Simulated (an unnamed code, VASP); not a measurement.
This is a calculation of CdO for the unnamed code.

The input input.yaml:

```yaml
crystal:
  lattice:
    - [0.0, 2.3804180193, 2.3804180193]
    - [2.3804180193, 0.0, 2.3804180193]
    - [2.3804180193, 2.3804180193, 0.0]
  atoms:
    - { symbol: Cd, position: [0.0, 0.0, 0.0] }
    - { symbol: O, position: [0.5, 0.5, 0.5] }
hamiltonian:
  xc: blyp
  pseudopotentials: { kind: paw }
kpoints:
  mp_grid: { grid: [10, 10, 10] }
scf:
  occupations: { method: fermi_dirac, width: 0.05 }
output:
  forces: true
  stress: true
  eigenvalues: true
```

Potentials or basis: unnamed-code PAW.

Command:

```bash
$ dft run input.yaml --threads 2 --pin off --max-ram 5120MiB --backend cpu --events-out ev --progress --plain --runs-dir out
```

Question: Translate it to VASP 6.6.1. Potentials there: VASP PAW PBE potentials, release 64 (Cd, O).

Answer: As run (the cutoff follows the program's own potentials):

INCAR

```
PREC = Accurate
ENCUT = 600
EDIFF = 1E-6
ISMEAR = -1
SIGMA = 0.05
LREAL = False
LASPH = True
NELM = 120
ALGO = Normal
ISIF = 2
LWAVE = False
LCHARG = True
GGA = B5
ALDAX = 1.0
AGGAX = 1.0
AGGAC = 1.0
ALDAC = 0.0
LELF = True
LVHAR = True
NBANDS = 16
GGA_COMPAT = False
```

Contents of KPOINTS:

```
Automatic mesh
0
Gamma
  10 10 10
```

Contents of POSCAR:

```
CdO
1.0
    0.0000000000      2.3804180193      2.3804180193
    2.3804180193      0.0000000000      2.3804180193
    2.3804180193      2.3804180193      0.0000000000
Cd O
1 1
Direct
    0.0000000000      0.0000000000      0.0000000000
    0.5000000000      0.5000000000      0.5000000000
```

Potentials or basis: VASP PAW PBE potentials, release 64 (Cd, O).

The run is started by

```console
$ cat potpaw_PBE.64/Cd/POTCAR potpaw_PBE.64/O/POTCAR > POTCAR
$ mpirun -np 1 vasp_std > vasp.out
```

Both were run:

|  | VASP | unnamed code | unnamed code less VASP |
| --- | --- | --- | --- |
| gap on the k mesh at the Fermi level (eV) | none | none | - |
| pressure (GPa) | 7.0 | 5.7 | -1.24 |

VASP's potentials were made for PBE, not for BLYP. A gap of «none» marks a metal or a gap that the smearing closes. VASP's potentials hold 18 valence electrons a cell and the unnamed code's 26, so a difference there can come from the potentials and not from the codes.

Run times:

- unnamed code: 0.74 s of wall time on 2 threads of an Arm Neoverse V2, started by `dft run input.yaml --threads 2 --pin off --max-ram 5120MiB --backend cpu --events-out ev --progress --plain --runs-dir out`.

Each time is that of a single run on a shared host, so it is rough. A run may also have computed things that aren't shown. The unnamed code was a development build. These times show the scale of the cost.
